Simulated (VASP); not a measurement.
## Se: single point with PBEsol+D3(BJ)

The system is Se.

```
CELL_PARAMETERS angstrom
2.02934 1.17164 1.09365
-2.02934 1.17164 1.09365
0.00000 -2.34328 1.09365
ATOMIC_POSITIONS crystal
Se 0.00000 0.00000 0.00000
```

| Quantity | Value |
| --- | --- |
| Program | VASP 6.6.1 |
| Task | single point |
| Functional | PBEsol |
| Dispersion | D3(BJ) |
| Potentials or basis | VASP PAW PBE potentials, release 64 (Se) |
| Cutoff | 500 eV |
| k mesh | 21 × 21 × 21 |
| Occupations | gaussian, width 0.1 eV |
| Spin | no spin polarisation |
| Dipole correction | no |
| Further INCAR settings | ALGO = Normal; EDIFF = 1e-06; NBANDS = 9 |

```json
{"Pressure": "30.5 GPa", "Band gap on the k mesh": "zero (bands 3 and 4 overlap by 9.13 eV)", "Dispersion energy per atom": "-0.486 eV"}
```

Stress tensor (GPa, compression positive):
```
30.61  0.00  0.00
 0.00 30.61  0.00
 0.00  0.00 30.32
```

Levels at points of the mesh, in eV from the Fermi level:
```csv
k point,band 1,band 2,band 3,band 4,band 5,band 6,band 7,band 8
"(0.00, 0.00, 0.00)",-19.29,2.25,4.40,4.40,9.67,9.67,11.75,19.34
```

Run time: 61 s on 1 thread of Intel Xeon 8481C, with other jobs on the host, peak memory 0.23 GiB.

Caveat: the cell stands under pressure; the PAW data sets were made with another functional, which shifts forces and pressure a little.
